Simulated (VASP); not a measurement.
The system is TaAl.

```
Ta Al
1.0
     0.00000    2.40592    2.40592
     2.40592    0.00000    2.40592
     2.40592    2.40592    0.00000
Ta Al
1 1
Cartesian
  0.0000 0.0000 0.0000
  2.4059 2.4059 2.4059
```

The cell was generated, and may not be a known phase.

```yaml
Program: VASP 6.6.1
Task: relaxation of cell and atoms
Functional: PBE
Potentials_or_basis: VASP PAW PBE potentials, release 64 (Ta_pv, Al)
Cutoff: 500 eV
k_mesh: 6 × 6 × 6
Occupations: gaussian, width 0.1 eV
Spin: no spin polarisation
```

At the start: pressure 59.6 GPa; volume 13.93 Å³/atom.

Problem. Where does the relaxation end?

Solution. Over 5 steps the energy falls by 673.5 meV/atom and the volume is 18.45 Å³/atom (+32.5 %); space group Fm-3m (No. 225, to 0.1 Å) before and after.

The path:
| step | energy change (eV) | largest force (eV/Å) | pressure (GPa) | volume (Å³) |
| --- | --- | --- | --- | --- |
| 1 | 0.0000 | 0.0000 | 59.64 | 27.85 |
| 2 | 0.3032 | 0.0000 | -21.62 | 54.41 |
| 3 | -1.3398 | 0.0000 | -2.67 | 37.75 |
| 4 | -1.3465 | 0.0000 | -0.75 | 37.13 |
| 5 | -1.3471 | 0.0000 | 0.01 | 36.90 |

Final structure:
```
Ta Al
1.0
     0.00000    2.64243    2.64243
     2.64243    0.00000    2.64243
     2.64243    2.64243    0.00000
Ta Al
1 1
Direct
  0.00000 0.00000 0.00000
  0.50000 0.50000 0.50000
```

Caveat: the k points lie up to 0.34 Å⁻¹ apart in the final cell, too coarse for converged energies and pressures of a metal; the volume moved by over 15 % at a fixed basis, so the end points are rough.

Cost: the PBE cell relaxation behind this (2 atoms in its input) needed 28 s of wall time on one MPI rank of Intel Xeon (Emerald Rapids). The command was `mpirun -np 1 vasp_std > vasp.out`. The host was shared, so the time is rough.
